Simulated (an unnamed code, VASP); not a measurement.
**MoSe2: VASP beside the unnamed code**

```xyz
3
Lattice="3.4130 0.0000 0.0000 -1.7065 2.9557 0.0000 0.0000 0.0000 32.6833" Properties=species:S:1:pos:R:3 pbc="T T T"
Se    0.0000    1.9705   14.6373
Se    0.0000    1.9705   18.0453
Mo    0.0000    0.0000   16.3412
```

Alike in both runs: task single point; functional PBE; dispersion D3(BJ); k mesh 9 × 9 × 1; occupations gaussian, width 0.02 eV; no spin polarisation.

|  | VASP | unnamed code |
| --- | --- | --- |
| version | VASP 6.6.1 | unnamed code |
| potentials or method | VASP PAW PBE potentials, release 64 (Se, Mo_sv), cutoff 400 eV | scalar-relativistic, plane waves, PAW |
| valence electrons in the cell | 26 | 46 |

|  | VASP | unnamed code | unnamed code less VASP |
| --- | --- | --- | --- |
| gap on the k mesh at the Fermi level (eV) | 1.27 | 1.27 | 0.000 |
| least direct gap on the mesh (eV) | 1.27 | 1.27 | 0.000 |
| rms of the force components (eV/Å) | 0.485 | 0.499 | +0.0140 |

VASP's potentials hold 26 valence electrons a cell and the unnamed code's 46, so a difference there can come from the potentials and not from the codes. The unnamed code's warnings: structure snapped to symmetry.

Cost of the runs:

|  | VASP | unnamed code |
| --- | --- | --- |
| wall time | not given | 16 s |
| run on | 1 core | 2 threads |
| processor | Intel Xeon Platinum 8559C (Emerald Rapids) | Arm Neoverse N1 |
| launch command | `mpirun -np 1 vasp_std > vasp.out` | `dft run input.yaml --threads 2 --pin off --max-ram 6144MiB --backend cpu --events-out ev --progress --plain --runs-dir out` |

Each time is that of a single run on a shared host, so it is rough. A run may also have computed things that aren't shown. The unnamed code was a development build. These times show the scale of the cost.
